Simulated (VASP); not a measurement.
# B3P (P-6m2) in VASP: a series of runs

Runs on B3P. Level: PBE. Tasks: relaxation of cell and atoms.

Everything below comes from runs of VASP 6.6.1. Logs are shortened: lines on timing, memory, paths and dates and some standing lists are left out, and cuts for length are marked.

## 1. The cell of the first run

Symmetry: P-6m2, No. 187, hexagonal system. Conventional cell: a = 3.879 Å, b = 3.879 Å, c = 3.759 Å, α = 90.00°, β = 90.00°, γ = 120.00°. B (site symmetry mm2) has 2 B at 1.60 Å and 2 P at 1.95 Å within 2.1 Å. Within 2.6 Å of P (site symmetry -6m2) lie 6 B at 1.95 Å.

The cell was generated, and may not be a known phase.

## 2. Relaxation of cell and atoms, PBE

Contents of INCAR:

```
SYSTEM = B3P
PREC = Accurate ; ENCUT = 1230
EDIFF = 1E-7 ; ISMEAR = 0
SIGMA = 0.1 ; LREAL = .FALSE.
LASPH = .TRUE. ; NELM = 120
ALGO = Normal ; ISIF = 3
LWAVE = .FALSE. ; LCHARG = .FALSE.
GGA = PE ; IBRION = 2
NSW = 90 ; EDIFFG = -0.04
GGA_COMPAT = .FALSE. ; NELMIN = 4
```

Contents of KPOINTS:

```
regular mesh
0
G
  6 6 4
  0 0 0
```

Contents of POSCAR:

```
B3P
1.0
    3.8789238100      0.0000000000      0.0000000000
   -1.9394619000      3.3592465600      0.0000000000
    0.0000000000      0.0000000000      3.7586331900
B P
3 1
Direct
    0.8622844200      0.1377155800      0.5000000000
    0.8622844200      0.7245688400      0.5000000000
    0.2754311600      0.1377155800      0.5000000000
    0.3333333300      0.6666666700      0.5000000000
```

Potentials or basis: VASP PAW PBE potentials, release 64 (B_h, P).

Launch:

```console
$ cat potpaw_PBE.64/B_h/POTCAR potpaw_PBE.64/P/POTCAR > POTCAR
$ mpirun -np 1 vasp_std > vasp.out
```

OUTCAR:

```text
SYSTEM = B3P
   PREC = Accurate
   ENCUT = 1230
   EDIFF = 1E-7
   ISMEAR = 0
   LREAL = .FALSE.
   LASPH = .TRUE.
   NELM = 120
   ISIF = 3
   GGA = PE
   IBRION = 2
   NSW = 90
   EDIFFG = -0.04
   NELMIN = 4

 ion  position               nearest neighbor table
   1  0.862  0.138  0.500-   4 1.95   4 1.95
   2  0.862  0.725  0.500-   4 1.95   4 1.95
   3  0.275  0.138  0.500-   4 1.95   4 1.95
   4  0.333  0.667  0.500-   3 1.95   2 1.95   1 1.95   1 1.95   3 1.95   2 1.95

  LATTYP: Found a hexagonal cell.
 ALAT       =     3.8789238100
 C/A-ratio  =     0.9689886613

  Lattice vectors:

 A1 = (   3.8789238100,   0.0000000000,   0.0000000000)
 A2 = (  -1.9394619000,   3.3592465600,   0.0000000000)
 A3 = (   0.0000000000,   0.0000000000,   3.7586331900)

Analysis of symmetry for initial positions (statically):
=====================================================================
 Subroutine PRICEL returns:
 Original cell was already a primitive cell.

 Routine SETGRP: Setting up the symmetry group for a
 hexagonal supercell.

 Subroutine GETGRP returns: Found 12 space group operations
 (whereof 12 operations were pure point group operations)
 out of a pool of 24 trial point group operations.

The static configuration has the point symmetry D_3h.

Analysis of symmetry for dynamics (positions and initial velocities):
=====================================================================
 Subroutine PRICEL returns:
 Original cell was already a primitive cell.

 Routine SETGRP: Setting up the symmetry group for a
 hexagonal supercell.

 Subroutine GETGRP returns: Found 12 space group operations
 (whereof 12 operations were pure point group operations)
 out of a pool of 24 trial point group operations.

The dynamic configuration has the point symmetry D_3h.

 Subroutine INISYM returns: Found 12 space group operations
 (whereof 12 operations are pure point group operations),
 and found     1 'primitive' translations

----------------------------------------------------------------------------------------

                                     Primitive cell

  volume of cell :      48.9760

  direct lattice vectors                    reciprocal lattice vectors
     3.878923810  0.000000000  0.000000000     0.257803465  0.148842900  0.000000000
    -1.939461900  3.359246560  0.000000000     0.000000000  0.297685800  0.000000000
     0.000000000  0.000000000  3.758633190     0.000000000  0.000000000  0.266054161

  length of vectors
     3.878923810  3.878923809  3.758633190     0.297685800  0.297685800  0.266054161

  position of ions in fractional coordinates (direct lattice)
     0.862284420  0.137715580  0.500000000
     0.862284420  0.724568840  0.500000000
     0.275431160  0.137715580  0.500000000
     0.333333330  0.666666670  0.500000000

  ion indices of the primitive-cell ions
   primitive index   ion index
                 1           1
                 2           2
                 3           3
                 4           4

----------------------------------------------------------------------------------------

 KPOINTS: regular mesh

Automatic generation of k-mesh.
 Grid dimensions read from file:
 generate k-points for:    6    6    4

 Generating k-lattice:

  Cartesian coordinates                     Fractional coordinates (reciprocal lattice)
     0.042967244  0.024807150  0.000000000     0.166666667  0.000000000  0.000000000
     0.000000000  0.049614300  0.000000000     0.000000000  0.166666667  0.000000000
     0.000000000  0.000000000  0.066513540     0.000000000  0.000000000  0.250000000

  Length of vectors
     0.049614300  0.049614300  0.066513540

  Shift w.r.t. Gamma in fractional coordinates (k-lattice)
     0.000000000  0.000000000  0.000000000

 Subroutine IBZKPT returns following result:
 ===========================================

 Found     21 irreducible k-points:

 Following reciprocal coordinates:
            Coordinates               Weight
  0.000000  0.000000  0.000000      1.000000
  0.166667  0.000000  0.000000      6.000000
  0.333333  0.000000  0.000000      6.000000
  0.500000  0.000000  0.000000      3.000000
  0.166667  0.166667  0.000000      6.000000
  0.333333  0.166667  0.000000     12.000000
[... 13 lines left out ...]
  0.333333  0.166667  0.500000     12.000000
  0.333333  0.333333  0.500000      2.000000
   k-points           NKPTS =     21   k-points in BZ     NKDIM =     21   number of bands    NBANDS=     11
   number of dos      NEDOS =    301   number of ions     NIONS =      4
   total plane-waves  NPLWV = 110592
   dimension x,y,z NGX =    48 NGY =   48 NGZ =   48
   dimension x,y,z NGXF=    96 NGYF=   96 NGZF=   96
   ions per type =               3   1
   NGX,Y,Z   is equivalent  to a cutoff of  20.57, 20.57, 21.23 a.u.
   NGXF,Y,Z  is equivalent  to a cutoff of  41.14, 41.14, 42.46 a.u.
 SYSTEM =  B3P
   PREC   = accura    normal or accurate (medium, high low for compatibility)
   ISTART =      0    job   : 0-new  1-cont  2-samecut
   ICHARG =      2    charge: 1-file 2-atom 10-const
   ISPIN  =      1    spin polarized calculation?
   LNONCOLLINEAR =      F non collinear calculations
   LSORBIT =      F    spin-orbit coupling
   LASPH  =      T    aspherical Exc in radial PAW
   ENCUT  = 1230.0 eV  90.40 Ry    9.51 a.u.  11.09 11.09 10.75*2*pi/ulx,y,z
   NELM   =    120;   NELMIN=  4; NELMDL= -5     # of ELM steps
   EDIFF  = 0.1E-06   stopping-criterion for ELM
   LREAL  =      F    real-space projection
   EDIFFG = -.4E-01   stopping-criterion for IOM
   NSW    =     90    number of steps for IOM
   IBRION =      2    ionic relax: 0-MD 1-quasi-New 2-CG
   NFREE  =      1    steps in history (QN), initial steepest desc. (CG)
   ISIF   =      3    stress and relaxation
   ISYM   =      2    0-nonsym 1-usesym 2-fastsym
   POTIM  = 0.5000    time-step for ionic-motion
   TEBEG  =    0.0;   TEEND  =   0.0 temperature during run
   PSTRESS=    0.0 pullay stress
   NELECT =      14.0000    total number of electrons
   NUPDOWN=      -1.0000    fix difference up-down
   EMIN   =  10.00;   EMAX   =-10.00  energy-range for DOS
   EFERMI =   0.00;   METHOD = LEGACY
   ISMEAR =     0;   SIGMA  =   0.10  broadening in eV -4-tet -1-fermi 0-gaus
   EFERMI_NEDOS =   21; number of points for ismear=-14 and -15
   IALGO  =     38    algorithm
   IMIX   =      4    mixing-type and parameters
     AMIX     =   0.40;   BMIX     =  1.00
     AMIX_MAG =   1.60;   BMIX_MAG =  1.00
  volume/ion in A,a.u.               =      12.24        82.63
  Fermi-wavevector in a.u.,A,eV,Ry     =   1.078425  2.037927 15.823573  1.163000
  Thomas-Fermi vector in A             =   2.214363
   LORBIT       =      0    0 simple, 1 ext, 2 COOP (PROOUT), +10 PAW based schemes
   GGA     = PE    functional components
   LHFCALC =     F    Hartree Fock is set to
   AEXX    =    0.0000 exact exchange contribution
   IVDW    =     0    specifies the selected vdW correction
   LEPSILON=     F    determine dielectric tensor
   LRPA    =     F    only Hartree local field effects (RPA)
 conjugate gradient relaxation of ions
 non-spin polarized calculation
 Gauss-broadening in eV      SIGMA  =   0.10
  energy-cutoff  :     1230.00
  volume of cell :       48.98
 maximum number of plane-waves:      4836
 NGX is ok and might be reduce to    48

--------------------------------------- Ionic step        1  -------------------------------------------

 number of electron      14.0000000 magnetization

 Free energy of the ion-electron system (eV)
  ---------------------------------------------------
  ext. energy  EPLUGINS =         0.00000000
  ---------------------------------------------------
  free energy    TOTEN  =       -19.74263262 eV

  energy without entropy =      -19.72964729  energy(sigma->0) =      -19.73613995

------------------------ aborting loop because EDIFF is reached ----------------------------------------

  FORCE on cell =-STRESS in cart. coord.  units (eV):
  Direction    XX          YY          ZZ          XY          YZ          ZX
  --------------------------------------------------------------------------------------
  -------------------------------------------------------------------------------------
  Total        5.4877410      5.4877410      0.0873016      0.0000000      0.0000000      0.0000000
  in kB      179.5234198    179.5234200      2.8559437      0.0000003      0.0000000      0.0000000
  external PRESSURE =     120.6342612 kB  Pullay stress =       0.0000000 kB
[... 99 lines left out ...]
  energy  without entropy=      -19.9142053430  energy(sigma->0) =      -19.92059195

--------------------------------------- Ionic step        4  -------------------------------------------

 number of electron      14.0000000 magnetization

 Free energy of the ion-electron system (eV)
  ---------------------------------------------------
  ext. energy  EPLUGINS =         0.00000000
  ---------------------------------------------------
  free energy    TOTEN  =       -19.92737802 eV

  energy without entropy =      -19.91450698  energy(sigma->0) =      -19.92094250

 E-fermi :   5.2384     XC(G=0):  -9.6040

 val. band max:        5.1499238473   @ k =   0.3333   0.0000   0.2500
 cond. band min:       5.2587932367   @ k =   0.3333   0.0000   0.5000
 fundamental gap:      0.1088693894
 Fermi energy:         5.2384270064

 k-point     1 :       0.0000    0.0000    0.0000
  band No.  band energies     occupation
      1     -10.5743      2.00000
      2      -2.6248      2.00000
      3      -2.6248      2.00000
      4      -2.0043      2.00000
      5       0.4682      2.00000
      6       2.9617      2.00000
      7       3.2571      2.00000
      8       3.2571      2.00000
      9       8.0218      0.00000
     10       9.1058      0.00000
     11      10.2182      0.00000
[... 309 lines left out ...]
  FREE ENERGIE OF THE ION-ELECTRON SYSTEM (eV)
  ---------------------------------------------------
  free  energy   TOTEN  =       -19.9273780203 eV

  energy  without entropy=      -19.9145069786  energy(sigma->0) =      -19.92094250

 reached required accuracy - stopping structural energy minimisation
```

It took 3.2 min on 1 thread of AMD EPYC 7R43 (Zen 3), shared host; peak memory 0.31 GiB.

What came out:

```
Free energy                           : -19.9274 eV
Relaxed volume                        : 12.87 Å³/atom
Relaxed cell                          : a = 3.977 Å, b = 3.977 Å, c = 3.760 Å, α = 90.00°, β = 90.00°, γ = 120.00°
Space group after relaxing (to 0.1 Å) : P-6m2 (No. 187)
Energy gained by relaxing             : 46.2 meV/atom
Ionic steps                           : 4
Pressure after relaxing               : -0.1 GPa
Largest force after relaxing          : 0.003 eV/Å
Band gap on the k mesh                : zero (bands 7 and 8 overlap by 2.89 eV)
```

Forces in eV/Å, atoms in the order of the input:
```
B   -0.003  0.002  0.000
B    0.000 -0.003  0.000
B    0.003  0.002  0.000
P    0.000  0.000  0.000
```

The path:
| step | energy change (eV) | largest force (eV/Å) | pressure (GPa) | volume (Å³) |
| --- | --- | --- | --- | --- |
| 1 | 0.0000 | 1.3833 | 12.06 | 48.98 |
| 2 | 0.1528 | 1.0244 | -11.90 | 55.73 |
| 3 | -0.1843 | 0.0375 | -0.53 | 51.61 |
| 4 | -0.1847 | 0.0035 | -0.11 | 51.50 |

Final structure:
```yaml
crystal:
  lattice:
    - [3.97670, 0.00000, 0.00000]
    - [-1.98835, 3.44392, 0.00000]
    - [0.00000, 0.00000, 3.76014]
  atoms:
    - { symbol: B, position: [0.85813, 0.14187, 0.50000] }
    - { symbol: B, position: [0.85813, 0.71625, 0.50000] }
    - { symbol: B, position: [0.28375, 0.14187, 0.50000] }
    - { symbol: P, position: [0.33333, 0.66667, 0.50000] }
```

Caveat: the k points lie up to 0.42 Å⁻¹ apart in the final cell, too coarse for converged energies and pressures of a metal; this functional lacks dispersion, which binds layers or chains, so the pressure and a relaxed spacing across them are unreliable.

## 3. Relaxation of cell and atoms, PBE

This run uses another cell than the first one, of 13.08 Å³/atom.

Contents of INCAR:

```
PREC = Accurate
ENCUT = 1230
EDIFF = 1E-7
ISMEAR = 0
SIGMA = 0.1
LREAL = F
LASPH = T
NELM = 120
ALGO = Normal
ISIF = 3
LWAVE = F
LCHARG = F
GGA = PE
IBRION = 2
NSW = 100
EDIFFG = -0.01
GGA_COMPAT = F
NELMIN = 4
```

Contents of KPOINTS:

```
Automatic mesh
0
Gamma
  12 12 12
```

Contents of POSCAR:

```
B3P
1.0
    3.9794381149      0.0000000000      0.0000000000
   -1.9897190574      3.4462945003      0.0000000000
    0.0000000000      0.0000000000      3.8141345385
B P
3 1
Direct
    0.8583518536      0.1416481464      0.5000000000
    0.8583518536      0.7167037073      0.5000000000
    0.2832962927      0.1416481464      0.5000000000
    0.3333333333      0.6666666667      0.5000000000
```

Potentials or basis: VASP PAW PBE potentials, release 64 (B_h, P).

Launch:

```console
$ cat potpaw_PBE.64/B_h/POTCAR potpaw_PBE.64/P/POTCAR > POTCAR
$ mpirun -np 1 vasp_std > vasp.out
```

It took 17 min on 1 thread of Intel Xeon Platinum 8488C (Sapphire Rapids), shared host; peak memory 0.53 GiB.

Results (log left out):

- Free energy: -19.9944 eV
- Relaxed volume: 12.71 Å³/atom
- Relaxed cell: a = 3.963 Å, b = 3.963 Å, c = 3.739 Å, α = 90.00°, β = 90.00°, γ = 120.00°
- Space group after relaxing (to 0.1 Å): P-6m2 (No. 187)
- Energy gained by relaxing: 1.2 meV/atom
- Ionic steps: 8
- Pressure after relaxing: 0.0 GPa
- Largest force after relaxing: 0.003 eV/Å
- Band gap on the k mesh: zero (bands 7 and 8 overlap by 2.86 eV)

Forces on the atoms (eV/Å):
```
B    0.003 -0.002  0.000
B    0.000  0.003  0.000
B   -0.003 -0.002  0.000
P    0.000  0.000  0.000
```

Stress tensor (GPa, compression positive):
```
 0.04  0.00  0.00
 0.00  0.04  0.00
 0.00  0.00 -0.08
```

The path:
```csv
step,energy change (eV),largest force (eV/Å),pressure (GPa),volume (Å³)
1,0.0000,0.1561,-0.34,52.31
2,-0.0028,0.0521,-0.35,52.10
3,-0.0034,0.0196,-0.35,51.93
4,-0.0035,0.0227,0.28,51.65
5,-0.0036,0.0026,-0.02,51.78
6,-0.0038,0.0022,-0.01,51.69
7,-0.0042,0.0005,-0.01,51.41
8,-0.0047,0.0031,0.00,50.85
```

Final structure:
```
B P
1.0
     3.96294    0.00000    0.00000
    -1.98147    3.43200    0.00000
     0.00000    0.00000    3.73869
B P
3 1
Cartesian
  3.1079 0.4936 1.8693
  1.9815 2.4447 1.8693
  0.8550 0.4936 1.8693
  0.0000 2.2880 1.8693
```

Levels at points of the mesh, in eV from the Fermi level:
| k point | band 4 | band 5 | band 6 | band 7 | band 8 | band 9 | band 10 | band 11 |
| --- | --- | --- | --- | --- | --- | --- | --- | --- |
| (0.00, 0.00, 0.00) | -7.02 | -4.65 | -2.23 | -1.85 | -1.85 | 2.89 | 4.12 | 5.11 |
| (0.50, 0.00, 0.00) | -7.24 | -2.41 | -1.17 | 0.90 | 1.30 | 3.01 | 3.83 | 4.21 |
| (0.00, 0.00, 0.50) | -6.87 | -6.71 | -1.80 | -1.52 | -1.52 | 2.64 | 3.89 | 3.89 |
| (0.50, 0.00, 0.50) | -7.01 | -4.33 | -3.15 | 1.01 | 1.52 | 2.23 | 2.41 | 3.94 |

Caveat: this functional lacks dispersion, which binds layers or chains, so the pressure and a relaxed spacing across them are unreliable.

The gap in the log of VASP goes by the Fermi energy; the results here count the filled bands.